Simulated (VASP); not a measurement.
The system is HfO2, a slab with vacuum.

```
Hf O
1.0
     3.09604    0.00000    0.00000
    -1.54802    2.68125    0.00000
     0.00000    0.00000   29.68409
Hf O
1 2
Direct
  0.33333 0.66667 0.30319
  0.66667 0.33333 0.34203
  0.66667 0.33333 0.26435
```

Base run:

| Quantity | Value |
| --- | --- |
| Program | VASP 6.6.1 |
| Functional | r2SCAN |
| Potentials or basis | VASP PAW PBE potentials, release 64 (Hf_pv, O) |
| Cutoff | 520 eV |
| k mesh | 12 × 12 × 1 |
| Occupations | gaussian, width 0.01 eV |
| Spin | no spin polarisation |

Its results: band gap on the k mesh 2.46 eV (least direct gap 2.57 eV); largest force 0.173 eV/Å.

**Question.** The run is repeated on the same cell with these changes: functional from r2SCAN to LDA; potentials or basis from VASP PAW PBE potentials, release 64 (Hf_pv, O) to VASP PAW LDA potentials, release 64 (Hf_pv, O). What comes out?

**Answer.** Band gap on the k mesh 1.88 eV (least direct gap 1.97 eV); largest force 0.457 eV/Å.

Caveats: spin-orbit coupling is left out, which moves the levels of the heavy elements; the PAW data sets were made with another functional, which shifts forces and pressure a little (at least some runs).

A k mesh can miss the band edges.

Wall time of the runs with 3 atoms in the input: LDA single point, 4.7 min; r2SCAN single point, 19 min. They ran on one MPI rank of Intel Xeon 8259CL. Launch command: `mpirun -np 1 vasp_std > vasp.out`. This isn't a like-for-like benchmark. The hosts were shared with other jobs.
